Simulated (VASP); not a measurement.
Wanted: the native input for a VASP 6.6.1 run.

```
Task                   : single point
Functional             : PBE
Potentials or basis    : VASP PAW PBE potentials, release 64 (Ru_pv, O, Ge_d)
Cutoff                 : 520 eV
k mesh                 : 11 × 11 × 11
Occupations            : fermi-dirac, width 0.0135 eV
Spin                   : no spin polarisation
Dipole correction      : no
Further INCAR settings : ALGO = Normal; EDIFF = 1e-06; NBANDS = 35
```

The structure of GeRu2O2 lies in POSCAR:

```
GeRu2O2
1.0
    0.0000000000      3.3280610000      0.0000000000
    3.3280610000      0.0000000000      0.0000000000
    1.6640300000      1.6640300000     -5.2749130000
Ru O Ge
2 2 1
Direct
    0.3409400000      0.3409400000      0.3181200000
    0.6590600000      0.6590600000      0.6818800000
    0.2500000000      0.7500000000      0.5000000000
    0.7500000000      0.2500000000      0.5000000000
    0.0000000000      0.0000000000      0.0000000000
```

These files were run (other wordings do the same):

INCAR

```
SYSTEM = GeRu2O2
PREC = Accurate ; ENCUT = 520
EDIFF = 1E-6 ; ISMEAR = -1
SIGMA = 0.0135 ; LREAL = .FALSE.
LASPH = .TRUE. ; NELM = 60
ALGO = Normal ; ISIF = 2
LWAVE = .FALSE. ; LCHARG = .FALSE.
GGA = PE ; NBANDS = 35
```

KPOINTS

```
regular mesh
0
G
  11 11 11
  0 0 0
```

Potentials or basis: VASP PAW PBE potentials, release 64 (Ru_pv, O, Ge_d).

Command:

```bash
$ cat potpaw_PBE.64/Ru_pv/POTCAR potpaw_PBE.64/O/POTCAR potpaw_PBE.64/Ge_d/POTCAR > POTCAR
$ mpirun -np 1 vasp_std > vasp.out
```

Results of the run:

```yaml
Pressure: 41.2 GPa
Largest_force: 5.722 eV/Å
Band_gap_on_the_k_mesh: zero (bands 27 and 28 overlap by 0.86 eV)
```

Caveat: the cell stands under pressure; forces of over 1 eV/Å act on the atoms, so gaps and moduli don't describe the material at rest.

Wall time 2.7 min on 1 thread of Intel Xeon 8481C (shared host), peak memory 0.36 GiB.
